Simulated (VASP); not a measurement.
# HgS (F-43m) in VASP: single point with HSE06

Aim: the single point of HgS with HSE06.

All numbers are computed with VASP 6.6.1; they aren't measurements. Logs are shortened: lines on timing, memory, paths and dates and some standing lists are left out, and cuts for length are marked.

### 1 The cell of the first run

The structure is cubic, space group F-43m (No. 216). Conventional cell: a = 5.906 Å, b = 5.906 Å, c = 5.906 Å, α = 90.00°, β = 90.00°, γ = 90.00°. Within 3.4 Å of Hg (site symmetry -43m) lie 4 S at 2.56 Å. S (site symmetry -43m) has 4 Hg at 2.56 Å within 3.4 Å.

### 2 Single point, HSE06, non-collinear spin, zero start, spin-orbit coupling

Input file POSCAR:

```
HgS
1.0
    0.0000000000      2.9532210298      2.9532210298
    2.9532210298      0.0000000000      2.9532210298
    2.9532210298      2.9532210298      0.0000000000
Hg S
1 1
Direct
    0.0000000000      0.0000000000      0.0000000000
    0.2500000000      0.2500000000      0.2500000000
```

Input file INCAR.step1:

```
PREC = Accurate
ENCUT = 400
EDIFF = 1E-5
ISMEAR = 0
SIGMA = 0.01
LREAL = False
LASPH = True
NELM = 200
ALGO = Normal
ISIF = 2
LWAVE = True
MAGMOM = 0 0 0 0 0 0
LORBIT = 11
LSORBIT = True
GGA_COMPAT = False
LORBMOM = True
NBANDS = 30
GGA = PE
```

Input file INCAR.step2:

```
PREC = Accurate
ENCUT = 400
EDIFF = 1E-6
ISMEAR = 0
SIGMA = 0.01
LREAL = False
LASPH = True
NELM = 200
ALGO = Normal
ISIF = 2
LWAVE = False
LCHARG = True
MAGMOM = 0 0 0 0 0 0
LORBIT = 11
LSORBIT = True
GGA_COMPAT = False
LORBMOM = True
GGA = PE
LHFCALC = True
HFSCREEN = 0.2079
PRECFOCK = Normal
LVHAR = True
NBANDS = 30
ISTART = 1
```

Input file KPOINTS:

```
Automatic mesh
0
Gamma
  4 4 4
```

Potentials or basis: VASP PAW PBE potentials, release 64 (Hg, S).

The run is started by

```console
$ cat potpaw_PBE.64/Hg/POTCAR potpaw_PBE.64/S/POTCAR > POTCAR
$ cp INCAR.step1 INCAR
$ mpirun -np 1 vasp_ncl > vasp.out
$ cp INCAR.step2 INCAR
$ mpirun -np 1 vasp_ncl > vasp.out
```

OUTCAR:

```text
PREC = Accurate
   ENCUT = 400
   EDIFF = 1E-6
   ISMEAR = 0
   LREAL = False
   LASPH = True
   NELM = 200
   ISIF = 2
   LORBIT = 11
   LSORBIT = True
   GGA = PE
   LHFCALC = True
   HFSCREEN = 0.2079
   PRECFOCK = Normal
   ISTART = 1

 ion  position               nearest neighbor table
   1  0.000  0.000  0.000-   2 2.56   2 2.56   2 2.56   2 2.56
   2  0.250  0.250  0.250-   1 2.56   1 2.56   1 2.56   1 2.56

  LATTYP: Found a face centered cubic cell.
 ALAT       =     5.9064420596

  Lattice vectors:

 A1 = (   0.0000000000,   2.9532210298,   2.9532210298)
 A2 = (   2.9532210298,   0.0000000000,   2.9532210298)
 A3 = (   2.9532210298,   2.9532210298,   0.0000000000)

Analysis of symmetry for initial positions (statically):
=====================================================================
 Subroutine PRICEL returns:
 Original cell was already a primitive cell.

 Routine SETGRP: Setting up the symmetry group for a
 face centered cubic supercell.

 Subroutine GETGRP returns: Found 24 space group operations
 (whereof 24 operations were pure point group operations)
 out of a pool of 48 trial point group operations.

The static configuration has the point symmetry T_d .

Analysis of symmetry for dynamics (positions and initial velocities):
=====================================================================
 Subroutine PRICEL returns:
 Original cell was already a primitive cell.

 Routine SETGRP: Setting up the symmetry group for a
 face centered cubic supercell.

 Subroutine GETGRP returns: Found 24 space group operations
 (whereof 24 operations were pure point group operations)
 out of a pool of 48 trial point group operations.

The dynamic configuration has the point symmetry T_d .

Analysis of structural, dynamic, and magnetic symmetry:
=====================================================================
 Subroutine PRICEL returns:
 Original cell was already a primitive cell.

 Routine SETGRP: Setting up the symmetry group for a
 face centered cubic supercell.

 Subroutine GETGRP returns: Found 24 space group operations
 (whereof 24 operations were pure point group operations)
 out of a pool of 48 trial point group operations.

The overall configuration has the point symmetry T_d .

 Subroutine INISYM returns: Found 24 space group operations
 (whereof 24 operations are pure point group operations),
 and found     1 'primitive' translations

----------------------------------------------------------------------------------------

                                     Primitive cell

  volume of cell :      51.5131

  direct lattice vectors                    reciprocal lattice vectors
     0.000000000  2.953221030  2.953221030    -0.169306664  0.169306664  0.169306664
     2.953221030  0.000000000  2.953221030     0.169306664 -0.169306664  0.169306664
     2.953221030  2.953221030  0.000000000     0.169306664  0.169306664 -0.169306664

  length of vectors
     4.176485233  4.176485233  4.176485233     0.293247744  0.293247744  0.293247744

  position of ions in fractional coordinates (direct lattice)
     0.000000000  0.000000000  0.000000000
     0.250000000  0.250000000  0.250000000

  ion indices of the primitive-cell ions
   primitive index   ion index
                 1           1
                 2           2

----------------------------------------------------------------------------------------

 KPOINTS: Automatic mesh

Automatic generation of k-mesh.
 Grid dimensions read from file:
 generate k-points for:    4    4    4

 Generating k-lattice:

  Cartesian coordinates                     Fractional coordinates (reciprocal lattice)
    -0.042326666  0.042326666  0.042326666     0.250000000  0.000000000  0.000000000
     0.042326666 -0.042326666  0.042326666     0.000000000  0.250000000  0.000000000
     0.042326666  0.042326666 -0.042326666     0.000000000  0.000000000  0.250000000

  Length of vectors
     0.073311936  0.073311936  0.073311936

  Shift w.r.t. Gamma in fractional coordinates (k-lattice)
     0.000000000  0.000000000  0.000000000

 Subroutine IBZKPT returns following result:
 ===========================================

 Found     10 irreducible k-points:

 Following reciprocal coordinates:
            Coordinates               Weight
  0.000000  0.000000  0.000000      1.000000
  0.250000  0.000000  0.000000      4.000000
 -0.250000  0.000000  0.000000      4.000000
  0.500000  0.000000  0.000000      4.000000
  0.250000  0.250000  0.000000      6.000000
  0.500000  0.250000  0.000000     12.000000
[... 42 lines left out ...]
     AMIX_MAG =   1.60;   BMIX_MAG =  1.00
  volume/ion in A,a.u.               =      25.76       173.81
  Fermi-wavevector in a.u.,A,eV,Ry     =   1.153081  2.179007 18.090241  1.329595
  Thomas-Fermi vector in A             =   2.289727
   LORBIT       =     11    0 simple, 1 ext, 2 COOP (PROOUT), +10 PAW based schemes
   GGA     = PE    functional components
   LHFCALC =     T    Hartree Fock is set to
   PRECFOCK=normal    Normal, Fast or Accurate (Low or Medium for compatibility)
   ENCUT4O =  -1.0   cutoff for four orbital integrals eV
   NKREDX  =     1    reduce k-point grid by
   NKREDY  =     1    reduce k-point grid by
   NKREDZ  =     1    reduce k-point grid by
   AEXX    =    0.2500 exact exchange contribution
   HFSCREEN=    0.2079 screening length (either q_TF or 0.3 A-1)
   HFSCREENC=   0.2079 screening length for correlation (either q_TF or 0.3 A-1)
   ENCUTFOCK=  -1.0 apply spherical cutoff to Coloumb kernel
   IVDW    =     0    specifies the selected vdW correction
   LEPSILON=     F    determine dielectric tensor
   LRPA    =     F    only Hartree local field effects (RPA)
 Gauss-broadening in eV      SIGMA  =   0.01
  energy-cutoff  :      400.00
  volume of cell :       51.51
 maximum number of plane-waves:      1920
  NGX = 24; NGY = 24; NGZ = 24

 number of electron      18.0000001 magnetization      -0.0000002     -0.0000007      0.0000000

 number of electron      18.0000001 magnetization       0.0000001      0.0000001     -0.0000000

 number of electron      18.0000001 magnetization       0.0000000      0.0000000      0.0000000

 number of electron      18.0000001 magnetization      -0.0000000     -0.0000000     -0.0000000

 Free energy of the ion-electron system (eV)
  ---------------------------------------------------
  ext. energy  EPLUGINS =         0.00000000
  ---------------------------------------------------
  free energy    TOTEN  =        -6.11116177 eV

  energy without entropy =       -6.11116177  energy(sigma->0) =       -6.11116177

 E-fermi :   1.4025     XC(G=0):  -7.6000

 val. band max:        1.3351973039   @ k =   0.0000   0.0000   0.0000
 cond. band min:       1.6901689517   @ k =   0.0000   0.0000   0.0000
 fundamental gap:      0.3549716478
 Fermi energy:         1.4025371685

 k-point     1 :       0.0000    0.0000    0.0000
  band No.  band energies     occupation
      1     -13.0433      1.00000
      2     -13.0433      1.00000
      3      -7.4203      1.00000
      4      -7.4203      1.00000
      5      -7.4203      1.00000
      6      -7.4203      1.00000
[... 319 lines left out ...]
     29      15.2941      0.00000
     30      15.3794      0.00000

------------------------ aborting loop because EDIFF is reached ----------------------------------------

  FORCE on cell =-STRESS in cart. coord.  units (eV):
  Direction    XX          YY          ZZ          XY          YZ          ZX
  --------------------------------------------------------------------------------------
  -------------------------------------------------------------------------------------
  Total        0.1450607      0.1450607      0.1450607      0.0000000      0.0000000      0.0000000
  in kB        4.5117251      4.5117251      4.5117251      0.0000000      0.0000000      0.0000000
  external PRESSURE =       4.5117251 kB  Pullay stress =       0.0000000 kB

 VOLUME and BASIS-vectors are now :
 -----------------------------------------------------------------------------
  energy-cutoff  :      400.00
  volume of cell :       51.51
      direct lattice vectors                 reciprocal lattice vectors
     0.000000000  2.953221030  2.953221030    -0.169306664  0.169306664  0.169306664
     2.953221030  0.000000000  2.953221030     0.169306664 -0.169306664  0.169306664
     2.953221030  2.953221030  0.000000000     0.169306664  0.169306664 -0.169306664

 POSITION                                       TOTAL-FORCE (eV/Angst)
 -----------------------------------------------------------------------------------
      0.00000      0.00000      0.00000         0.000000      0.000000      0.000000
      1.47661      1.47661      1.47661        -0.000000     -0.000000     -0.000000
 -----------------------------------------------------------------------------------
    total drift:                                0.000006      0.000007      0.000001

  FREE ENERGIE OF THE ION-ELECTRON SYSTEM (eV)
  ---------------------------------------------------
  free  energy   TOTEN  =        -6.1111617675 eV

  energy  without entropy=       -6.1111617675  energy(sigma->0) =       -6.11116177

 orbital moment (x)

 # of ion     p       d       tot
 ----------------------------------------
  1        -0.000   0.000   0.000
  2        -0.000   0.000  -0.000
 ----------------------------------------
           -0.000   0.000   0.000

 orbital moment (y)

 # of ion     p       d       tot
 ----------------------------------------
  1        -0.000   0.000   0.000
  2        -0.000   0.000  -0.000
 ----------------------------------------
           -0.000   0.000  -0.000

 orbital moment (z)

 # of ion     p       d       tot
 ----------------------------------------
  1        -0.000   0.000   0.000
  2        -0.000   0.000  -0.000
 ----------------------------------------
           -0.000   0.000   0.000

 Spin-Orbit-Coupling matrix elements

 Ion:    1  E_soc:     -0.5412309
 l=   1
     0.0000000    -0.0246008    -0.0246007
    -0.0246008     0.0000000    -0.0246010
    -0.0246007    -0.0246010     0.0000000
 l=   2
     0.0000000    -0.0136279     0.0000000    -0.0136279    -0.0519765
    -0.0136279     0.0000000    -0.0389823    -0.0136279    -0.0129941
     0.0000000    -0.0389823     0.0000000    -0.0389823     0.0000000
    -0.0136279    -0.0136279    -0.0389823     0.0000000    -0.0129941
    -0.0519765    -0.0129941     0.0000000    -0.0129941     0.0000000
 l=   3
     0.0000000     0.0000000     0.0000000     0.0000000     0.0000000     0.0000000     0.0000000
     0.0000000     0.0000000     0.0000000     0.0000000     0.0000000     0.0000000     0.0000000
     0.0000000     0.0000000     0.0000000     0.0000000     0.0000000     0.0000000     0.0000000
     0.0000000     0.0000000     0.0000000     0.0000000     0.0000000     0.0000000     0.0000000
     0.0000000     0.0000000     0.0000000     0.0000000     0.0000000     0.0000000     0.0000000
     0.0000000     0.0000000     0.0000000     0.0000000     0.0000000     0.0000000     0.0000000
     0.0000000     0.0000000     0.0000000     0.0000000     0.0000000     0.0000000     0.0000000

 Ion:    2  E_soc:     -0.0025233
 l=   1
     0.0000000    -0.0004206    -0.0004206
    -0.0004206     0.0000000    -0.0004206
    -0.0004206    -0.0004206     0.0000000
 l=   2
     0.0000000     0.0000000     0.0000000     0.0000000     0.0000000
     0.0000000     0.0000000     0.0000000     0.0000000     0.0000000
     0.0000000     0.0000000     0.0000000     0.0000000     0.0000000
     0.0000000     0.0000000     0.0000000     0.0000000     0.0000000
     0.0000000     0.0000000     0.0000000     0.0000000     0.0000000
 l=   3
     0.0000000     0.0000000     0.0000000     0.0000000     0.0000000     0.0000000     0.0000000
     0.0000000     0.0000000     0.0000000     0.0000000     0.0000000     0.0000000     0.0000000
     0.0000000     0.0000000     0.0000000     0.0000000     0.0000000     0.0000000     0.0000000
     0.0000000     0.0000000     0.0000000     0.0000000     0.0000000     0.0000000     0.0000000
     0.0000000     0.0000000     0.0000000     0.0000000     0.0000000     0.0000000     0.0000000
     0.0000000     0.0000000     0.0000000     0.0000000     0.0000000     0.0000000     0.0000000
     0.0000000     0.0000000     0.0000000     0.0000000     0.0000000     0.0000000     0.0000000

 total charge

# of ion       s       p       d       tot
------------------------------------------
    1        0.619   0.416   9.446  10.481
    2        1.323   2.354   0.000   3.677
--------------------------------------------------
tot          1.942   2.770   9.446  14.158

 magnetization (x)

# of ion       s       p       d       tot
------------------------------------------
    1       -0.000  -0.000   0.000   0.000
    2        0.000   0.000   0.000   0.000
--------------------------------------------------
tot          0.000   0.000   0.000   0.000

 magnetization (y)

# of ion       s       p       d       tot
------------------------------------------
    1        0.000   0.000   0.000   0.000
    2        0.000   0.000   0.000   0.000
--------------------------------------------------
tot          0.000   0.000   0.000   0.000

 magnetization (z)

# of ion       s       p       d       tot
------------------------------------------
    1       -0.000   0.000   0.000   0.000
    2        0.000   0.000   0.000   0.000
--------------------------------------------------
tot          0.000   0.000   0.000   0.000
```

Run time: 63 min. Hardware: 1 thread of Intel Xeon 8259CL, shared host; peak memory 0.38 GiB.

Results:

```
Free energy                                           : -6.1112 eV
Pressure                                              : 0.5 GPa
Net moment                                            : 0.00 μB per cell
Valence electrons inside the program's atomic spheres : Hg 10.48; S 3.68
```

Moments on the atoms (μB; x, y, z):
```
Hg  0.00 0.00 0.00
S   0.00 0.00 0.00
```

Caveat: the k points lie up to 0.46 Å⁻¹ apart; the PAW data sets were made with another functional, which shifts forces and pressure a little.
